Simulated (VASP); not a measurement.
# Li (I4/mmm) in VASP: single point with r2SCAN

Aim: the single point of Li with r2SCAN.

Everything below comes from runs of VASP 6.6.1. Logs are shortened: lines on timing, memory, paths and dates and some standing lists are left out, and cuts for length are marked.

### 1 The cell of the first run

The structure is tetragonal, space group I4/mmm (No. 139). Conventional cell: a = 3.179 Å, b = 3.179 Å, c = 4.226 Å, α = 90.00°, β = 90.00°, γ = 90.00°. Within 4.3 Å of Li (site symmetry 4/mmm) lie 14 Li at 3.09 to 4.23 Å.

### 2 Single point, r2SCAN

Input file POSCAR:

```
Li
1.0
    0.0000000000      2.2478881442      2.1130148555
    2.2478881442      0.0000000000      2.1130148555
    2.2478881442      2.2478881442      0.0000000000
Li
1
Direct
    0.0000000000      0.0000000000      0.0000000000
```

Input file INCAR.step1:

```
PREC = Accurate
ENCUT = 830
ISMEAR = 0
SIGMA = 0.2
LREAL = False
LASPH = True
NELM = 120
NBANDS = 8
GGA = PE
ALGO = Normal
EDIFF = 1E-5
LWAVE = True
LCHARG = False
GGA_COMPAT = False
```

Input file INCAR.step2:

```
PREC = Accurate
ENCUT = 830
EDIFF = 1E-6
ISMEAR = 0
SIGMA = 0.2
LREAL = False
LASPH = True
NELM = 120
ALGO = Normal
ISIF = 2
LWAVE = False
LCHARG = False
METAGGA = R2SCAN
LMIXTAU = True
NBANDS = 8
ISTART = 1
GGA_COMPAT = False
```

Input file KPOINTS:

```
Automatic mesh
0
Gamma
  12 12 12
```

Potentials or basis: VASP PAW PBE potentials, release 64 (Li_sv).

Launch:

```console
> cat potpaw_PBE.64/Li_sv/POTCAR > POTCAR
> cp INCAR.step1 INCAR
> mpirun -np 1 vasp_std > vasp.out
> cp INCAR.step2 INCAR
> mpirun -np 1 vasp_std > vasp.out
```

OUTCAR:

```text
PREC = Accurate
   ENCUT = 830
   EDIFF = 1E-6
   ISMEAR = 0
   LREAL = False
   LASPH = True
   NELM = 120
   ISIF = 2
   METAGGA = R2SCAN
   ISTART = 1

 ion  position               nearest neighbor table
   1  0.000  0.000  0.000-

  LATTYP: Found a body centered tetragonal cell.
 ALAT       =     3.1789939002
 C/A-ratio  =     1.3293607486

  Lattice vectors:

 A1 = (   0.0000000000,  -2.2478881442,  -2.1130148555)
 A2 = (   0.0000000000,   2.2478881442,  -2.1130148555)
 A3 = (   2.2478881442,   0.0000000000,   2.1130148555)

Analysis of symmetry for initial positions (statically):
=====================================================================
 Subroutine PRICEL returns:
 Original cell was already a primitive cell.

 Routine SETGRP: Setting up the symmetry group for a
 body centered tetragonal supercell.

 Subroutine GETGRP returns: Found 16 space group operations
 (whereof 16 operations were pure point group operations)
 out of a pool of 16 trial point group operations.

The static configuration has the point symmetry D_4h.

Analysis of symmetry for dynamics (positions and initial velocities):
=====================================================================
 Subroutine PRICEL returns:
 Original cell was already a primitive cell.

 Routine SETGRP: Setting up the symmetry group for a
 body centered tetragonal supercell.

 Subroutine GETGRP returns: Found 16 space group operations
 (whereof 16 operations were pure point group operations)
 out of a pool of 16 trial point group operations.

The dynamic configuration has the point symmetry D_4h.

 Subroutine INISYM returns: Found 16 space group operations
 (whereof 16 operations are pure point group operations),
 and found     1 'primitive' translations

----------------------------------------------------------------------------------------

                                     Primitive cell

  volume of cell :      21.3541

  direct lattice vectors                    reciprocal lattice vectors
     0.000000000  2.247888144  2.113014855    -0.222430997  0.222430997  0.236628720
     2.247888144  0.000000000  2.113014855     0.222430997 -0.222430997  0.236628720
     2.247888144  2.247888144  0.000000000     0.222430997  0.222430997 -0.236628720

  length of vectors
     3.085098522  3.085098522  3.178993900     0.393629581  0.393629581  0.393629581

  position of ions in fractional coordinates (direct lattice)
     0.000000000  0.000000000  0.000000000

  ion indices of the primitive-cell ions
   primitive index   ion index
                 1           1

----------------------------------------------------------------------------------------

 KPOINTS: Automatic mesh

Automatic generation of k-mesh.
 Grid dimensions read from file:
 generate k-points for:   12   12   12

 Generating k-lattice:

  Cartesian coordinates                     Fractional coordinates (reciprocal lattice)
    -0.018535916  0.018535916  0.019719060     0.083333333  0.000000000  0.000000000
     0.018535916 -0.018535916  0.019719060     0.000000000  0.083333333  0.000000000
     0.018535916  0.018535916 -0.019719060     0.000000000  0.000000000  0.083333333

  Length of vectors
     0.032802465  0.032802465  0.032802465

  Shift w.r.t. Gamma in fractional coordinates (k-lattice)
     0.000000000  0.000000000  0.000000000

 Subroutine IBZKPT returns following result:
 ===========================================

 Found    163 irreducible k-points:

 Following reciprocal coordinates:
            Coordinates               Weight
  0.000000  0.000000  0.000000      1.000000
  0.083333  0.000000  0.000000      8.000000
  0.166667  0.000000  0.000000      8.000000
  0.250000  0.000000  0.000000      8.000000
  0.333333  0.000000  0.000000      8.000000
  0.416667  0.000000  0.000000      8.000000
[... 16 lines left out ...]
  0.500000  0.166667  0.000000      8.000000
 -0.416667  0.166667  0.000000      8.000000
 [... further k-points ...]
   k-points           NKPTS =    163   k-points in BZ     NKDIM =    163   number of bands    NBANDS=      8
   number of dos      NEDOS =    301   number of ions     NIONS =      1
   total plane-waves  NPLWV =  27000
   dimension x,y,z NGX =    30 NGY =   30 NGZ =   30
   dimension x,y,z NGXF=    60 NGYF=   60 NGZF=   60
   ions per type =               1
   NGX,Y,Z   is equivalent  to a cutoff of  16.17, 16.17, 15.69 a.u.
   NGXF,Y,Z  is equivalent  to a cutoff of  32.33, 32.33, 31.38 a.u.
 SYSTEM =  unknown system
   PREC   = accura    normal or accurate (medium, high low for compatibility)
   ISTART =      1    job   : 0-new  1-cont  2-samecut
   ICHARG =      0    charge: 1-file 2-atom 10-const
   ISPIN  =      1    spin polarized calculation?
   LNONCOLLINEAR =      F non collinear calculations
   LSORBIT =      F    spin-orbit coupling
   LASPH  =      T    aspherical Exc in radial PAW
   ENCUT  =  830.0 eV  61.00 Ry    7.81 a.u.   7.25  7.25  7.47*2*pi/ulx,y,z
   NELM   =    120;   NELMIN=  2; NELMDL=  0     # of ELM steps
   EDIFF  = 0.1E-05   stopping-criterion for ELM
   LREAL  =      F    real-space projection
   EDIFFG = 0.1E-04   stopping-criterion for IOM
   NSW    =      0    number of steps for IOM
   IBRION =     -1    ionic relax: 0-MD 1-quasi-New 2-CG
   NFREE  =      0    steps in history (QN), initial steepest desc. (CG)
   ISIF   =      2    stress and relaxation
   ISYM   =      2    0-nonsym 1-usesym 2-fastsym
   POTIM  = 0.5000    time-step for ionic-motion
   TEBEG  =    0.0;   TEEND  =   0.0 temperature during run
   PSTRESS=    0.0 pullay stress
   NELECT =       3.0000    total number of electrons
   NUPDOWN=      -1.0000    fix difference up-down
   EMIN   =  10.00;   EMAX   =-10.00  energy-range for DOS
   EFERMI =   0.00;   METHOD = LEGACY
   ISMEAR =     0;   SIGMA  =   0.20  broadening in eV -4-tet -1-fermi 0-gaus
   EFERMI_NEDOS =   21; number of points for ismear=-14 and -15
   IALGO  =     38    algorithm
   IMIX   =      4    mixing-type and parameters
     AMIX     =   0.40;   BMIX     =  1.00
     AMIX_MAG =   1.60;   BMIX_MAG =  1.00
  volume/ion in A,a.u.               =      21.35       144.10
  Fermi-wavevector in a.u.,A,eV,Ry     =   0.851049  1.608250  9.854489  0.724285
  Thomas-Fermi vector in A             =   1.967122
   LORBIT       =      0    0 simple, 1 ext, 2 COOP (PROOUT), +10 PAW based schemes
   METAGGA = R2SCAN    functional components
   LHFCALC =     F    Hartree Fock is set to
   AEXX    =    0.0000 exact exchange contribution
   IVDW    =     0    specifies the selected vdW correction
   LEPSILON=     F    determine dielectric tensor
   LRPA    =     F    only Hartree local field effects (RPA)
 non-spin polarized calculation
 Gauss-broadening in eV      SIGMA  =   0.20
  energy-cutoff  :      830.00
  volume of cell :       21.35
 maximum number of plane-waves:      1190
 NGX is ok and might be reduce to    30

 number of electron       2.9999997 magnetization

 Free energy of the ion-electron system (eV)
  ---------------------------------------------------
  ext. energy  EPLUGINS =         0.00000000
  ---------------------------------------------------
  free energy    TOTEN  =        -2.39158906 eV

  energy without entropy =       -2.38321392  energy(sigma->0) =       -2.38740149

 E-fermi :   0.4625     XC(G=0):  -7.3109

 val. band max:        0.3660733229   @ k =   0.5000   0.1667   0.0833
 cond. band min:       0.4910594171   @ k =   0.5000   0.3333   0.1667
 fundamental gap:      0.1249860941
 Fermi energy:         0.4624663644

 k-point     1 :       0.0000    0.0000    0.0000
  band No.  band energies     occupation
      1     -47.7074      2.00000
      2      -3.2792      2.00000
      3      15.8818      0.00000
      4      15.9961      0.00000
      5      15.9961      0.00000
      6      19.2101      0.00000
      7      19.2101      0.00000
      8      19.4524      0.00000

 k-point     2 :       0.0833    0.0000    0.0000
  band No.  band energies     occupation
      1     -47.7063      2.00000
      2      -3.1467      2.00000
      3      14.3862      0.00000
      4      15.5706      0.00000
      5      15.6562      0.00000
      6      18.7238      0.00000
      7      19.8097      0.00000
      8      19.8878      0.00000

 k-point     3 :       0.1667    0.0000    0.0000
  band No.  band energies     occupation
      1     -47.7035      2.00000
      2      -2.7492      2.00000
      3      11.6124      0.00000
      4      14.8332      0.00000
      5      15.1648      0.00000
      6      18.9355      0.00000
      7      20.1954      0.00000
      8      20.6471      0.00000

 k-point     4 :       0.2500    0.0000    0.0000
  band No.  band energies     occupation
      1     -47.6996      2.00000
      2      -2.0903      2.00000
      3       8.8938      0.00000
      4      14.2119      0.00000
      5      14.7662      0.00000
      6      19.0505      0.00000
      7      19.2413      0.00000
      8      19.9251      0.00000

 k-point     5 :       0.3333    0.0000    0.0000
  band No.  band energies     occupation
      1     -47.6957      2.00000
      2      -1.1885      2.00000
      3       6.4698      0.00000
      4      13.7976      0.00000
      5      14.5373      0.00000
      6      17.9157      0.00000
      7      18.7629      0.00000
      8      19.4893      0.00000
[... 177 lines left out ...]
 k-point    22 :       0.4167    0.1667    0.0000
  band No.  band energies     occupation
      1     -47.6918      2.00000
      2      -0.1924      2.00000
      3       5.8477      0.00000
      4      11.2692      0.00000
      5      13.3762      0.00000
      6      14.8638      0.00000
      7      19.4128      0.00000
      8      21.1831      0.00000

 k-point    23 :       0.5000    0.1667    0.0000
  band No.  band energies     occupation
      1     -47.6900      2.00000
      2       0.8714      0.00384
      3       4.1289      0.00000
      4      11.4439      0.00000
      5      12.3032      0.00000
      6      14.9797      0.00000
      7      20.3200      0.00000
      8      21.2486      0.00000

 k-point    24 :      -0.4167    0.1667    0.0000
  band No.  band energies     occupation
      1     -47.6900      2.00000
      2       0.9667      0.00036
      3       3.9758      0.00000
      4      11.5535      0.00000
      5      11.9316      0.00000
      6      15.2989      0.00000
      7      19.7829      0.00000
      8      22.3387      0.00000

 [... further k-points ...]
[... 5 lines left out ...]
  --------------------------------------------------------------------------------------
  -------------------------------------------------------------------------------------
  Total       -0.0657717     -0.0657717     -0.0489270      0.0000000      0.0000000     -0.0000000
  in kB       -4.9347787     -4.9347787     -3.6709367      0.0000000      0.0000000     -0.0000000
  external PRESSURE =      -4.5134981 kB  Pullay stress =       0.0000000 kB

 VOLUME and BASIS-vectors are now :
 -----------------------------------------------------------------------------
  energy-cutoff  :      830.00
  volume of cell :       21.35
      direct lattice vectors                 reciprocal lattice vectors
     0.000000000  2.247888144  2.113014855    -0.222430997  0.222430997  0.236628720
     2.247888144  0.000000000  2.113014855     0.222430997 -0.222430997  0.236628720
     2.247888144  2.247888144  0.000000000     0.222430997  0.222430997 -0.236628720

 POSITION                                       TOTAL-FORCE (eV/Angst)
 -----------------------------------------------------------------------------------
      0.00000      0.00000      0.00000         0.000000     -0.000000      0.000000
 -----------------------------------------------------------------------------------
    total drift:                               -0.000000     -0.000000      0.000000

  FREE ENERGIE OF THE ION-ELECTRON SYSTEM (eV)
  ---------------------------------------------------
  free  energy   TOTEN  =        -2.3915890568 eV

  energy  without entropy=       -2.3832139240  energy(sigma->0) =       -2.38740149
```

It took 7.3 min on 1 thread of Intel Xeon 8481C, shared host; peak memory 0.19 GiB.

What came out:

```yaml
Free_energy: -2.3916 eV
Pressure: -0.5 GPa
Band_gap_on_the_k_mesh: zero (an odd number of electrons rules out a gap without spin polarisation)
```

Levels at points of the mesh, in eV from the Fermi level:
| k point | band 1 | band 2 | band 3 | band 4 | band 5 |
| --- | --- | --- | --- | --- | --- |
| (0.00, 0.00, 0.00) | -48.17 | -3.74 | 15.42 | 15.53 | 15.53 |
| (0.50, 0.00, 0.00) | -48.15 | 0.06 | 3.06 | 13.05 | 13.97 |
| (0.50, 0.50, 0.00) | -48.15 | 2.27 | 5.46 | 8.41 | 8.41 |
| (0.50, 0.00, 0.50) | -48.15 | 1.41 | 4.62 | 9.22 | 9.52 |

Caveat: the PAW data sets were made with another functional, which shifts forces and pressure a little.

The gap in the log of VASP goes by the Fermi energy; the results here count the filled bands.